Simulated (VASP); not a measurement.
Wanted: the native input for a VASP 6.6.1 run.

| Quantity | Value |
| --- | --- |
| Task | single point |
| Functional | PBE |
| Potentials or basis | VASP PAW PBE potentials, release 64 (C) |
| Cutoff | 520 eV |
| k mesh | 1 × 1 × 18 |
| Occupations | gaussian, width 0.05 eV |
| Spin | no spin polarisation |
| Dipole correction | no |
| Further INCAR settings | LREAL = Auto; ALGO = Normal; EDIFF = 1e-06; NBANDS = 66 |

The structure of C lies in POSCAR:

```
C
1.0
   13.2000000000      0.0000000000      0.0000000000
    0.0000000000     13.5000000000      0.0000000000
    0.0000000000      0.0000000000      4.2626178892
C
24
Direct
    0.6832182450      0.5000000000      0.6653672874
    0.5916000114      0.6551201194      0.6653731845
    0.6586634434      0.5895624079      0.1653718037
    0.4083999886      0.6551201194      0.6653731845
    0.5000000000      0.6791166806      0.1653704883
    0.3167817550      0.5000000000      0.6653672874
    0.3413365566      0.5895624079      0.1653718037
    0.4083999886      0.3448798806      0.6653731845
    0.3413365566      0.4104375921      0.1653718037
    0.5916000114      0.3448798806      0.6653731845
    0.5000000000      0.3208833194      0.1653704883
    0.6586634434      0.4104375921      0.1653718037
    0.6586634434      0.5895624079      0.8346281963
    0.6832182450      0.5000000000      0.3346327126
    0.5000000000      0.6791166806      0.8346295117
    0.5916000114      0.6551201194      0.3346268155
    0.3413365566      0.5895624079      0.8346281963
    0.4083999886      0.6551201194      0.3346268155
    0.3413365566      0.4104375921      0.8346281963
    0.3167817550      0.5000000000      0.3346327126
    0.5000000000      0.3208833194      0.8346295117
    0.4083999886      0.3448798806      0.3346268155
    0.6586634434      0.4104375921      0.8346281963
    0.5916000114      0.3448798806      0.3346268155
```

One way to write it, as run:

INCAR

```
ALGO = Normal ; EDIFF = 1E-6
ENCUT = 520 ; GGA = PE
ISIF = 2 ; ISMEAR = 0
LASPH = True ; LCHARG = False
LREAL = Auto ; LWAVE = False
NBANDS = 66 ; NELM = 100
PREC = Accurate ; SIGMA = 0.05
```

KPOINTS

```
k-points
0
Gamma
  1 1 18
```

Potentials or basis: VASP PAW PBE potentials, release 64 (C).

Command:

```bash
$ cat potpaw_PBE.64/C/POTCAR > POTCAR
$ mpirun -np 1 vasp_std > vasp.out
```

It gave:

```yaml
Largest_force: 0.022 eV/Å
Band_gap_on_the_k_mesh: zero (bands 48 and 49 overlap by 0.27 eV)
```

It took 7.8 min on 1 thread of Intel(R) Xeon(R) 6975P-C (Granite Rapids), on a shared host, peak memory 0.77 GiB.
